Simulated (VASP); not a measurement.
The system is CoO.

```
Co O
1.0
     0.00000    2.22131    2.22131
     2.22131    0.00000    2.22131
     2.22131    2.22131    0.00000
Co O
1 1
Direct
  0.00000 0.00000 0.00000
  0.25000 0.25000 0.25000
```

Base run:

- Program: VASP 6.6.1
- Functional: PBE
- Potentials or basis: VASP PAW PBE potentials, release 64 (Co, O)
- Cutoff: 600 eV
- k mesh: 7 × 7 × 7
- Occupations: fermi-dirac, width 0.05 eV
- Spin: collinear spin, ferromagnetic start
- Starting moments: [2.2, 0.3] μB

Its results: pressure 3.9 GPa; net moment 2.53 μB per cell; site moments Co +2.20; O +0.26 μB.

Task: The run is repeated on the same cell with these changes: occupations from fermi-dirac, width 0.05 eV to fermi-dirac, width 0.015 eV. What comes out?

Result: Pressure 1.9 GPa; net moment 2.35 μB per cell; site moments Co +2.06; O +0.22 μB.

Caveats: a cell with one magnetic atom can't hold antiferromagnetic order, which such compounds often take; the cell stands under pressure (at least some runs).

Run times: of two timed runs behind this (PBE single point; inputs of 2 atoms), the shorter took 25 s of wall time and the longer 27 s, on one MPI rank of AMD EPYC 7R13 (Zen 3). Launch command: `mpirun -np 1 vasp_std > vasp.out`. The hosts were shared with other jobs.
